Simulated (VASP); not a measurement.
Write the native input for VASP 6.6.1 that does the following.

```yaml
Task: single point
Functional: PBEsol
Potentials_or_basis: VASP PAW PBE potentials, release 64 (Zn, Sn_d, P)
Cutoff: 500 eV
k_mesh: 8 × 8 × 8
Occupations: gaussian, width 0.05 eV
Spin: no spin polarisation
Dipole_correction: no
Further_INCAR_settings: ALGO = Normal; EDIFF = 1e-06; NBANDS = 46
```

The structure of ZnSnP2 lies in POSCAR:

```
ZnSnP2
1.0
   -2.8105826831      2.8105826831      5.3587000000
    2.8105826831     -2.8105826831      5.3587000000
    2.8105826831      2.8105826831     -5.3587000000
Zn Sn P
2 2 4
Direct
    0.7500000000      0.2500000000      0.5000000000
    0.0000000000      0.0000000000      0.0000000000
    0.2500000000      0.7500000000      0.5000000000
    0.5000000000      0.5000000000      0.0000000000
    0.3750000000      0.3504879709      0.4754879709
    0.6495120291      0.1250000000      0.0245120291
    0.1004879709      0.6250000000      0.9754879709
    0.8750000000      0.8995120291      0.5245120291
```

The input as run:

INCAR

```
PREC = Accurate ; ENCUT = 500
EDIFF = 1E-6 ; ISMEAR = 0
SIGMA = 0.05 ; LREAL = F
LASPH = T ; NELM = 120
ALGO = Normal ; ISIF = 2
LWAVE = F ; LCHARG = F
GGA = PS ; NBANDS = 46
GGA_COMPAT = F
```

KPOINTS

```
regular mesh
0
Gamma
  8 8 8
```

Potentials or basis: VASP PAW PBE potentials, release 64 (Zn, Sn_d, P).

Command:

```sh
$ cat potpaw_PBE.64/Zn/POTCAR potpaw_PBE.64/Sn_d/POTCAR potpaw_PBE.64/P/POTCAR > POTCAR
$ mpirun -np 1 vasp_std > vasp.out
```

Results of the run:

```yaml
Pressure: 4.3 GPa
Largest_force: 0.010 eV/Å
Band_gap_on_the_k_mesh: 0.73 eV (least direct gap 0.77 eV)
```

Caveat: the cell stands under pressure; semilocal functionals underestimate gaps, and a narrow one can read as zero; the PAW data sets were made with another functional, which shifts forces and pressure a little; spin-orbit coupling is left out, which moves the levels of the heavy elements.

Run time: 17 min on 1 thread of Oxide Virtual Turin-like Processor, with other jobs on the host, peak memory 0.53 GiB.
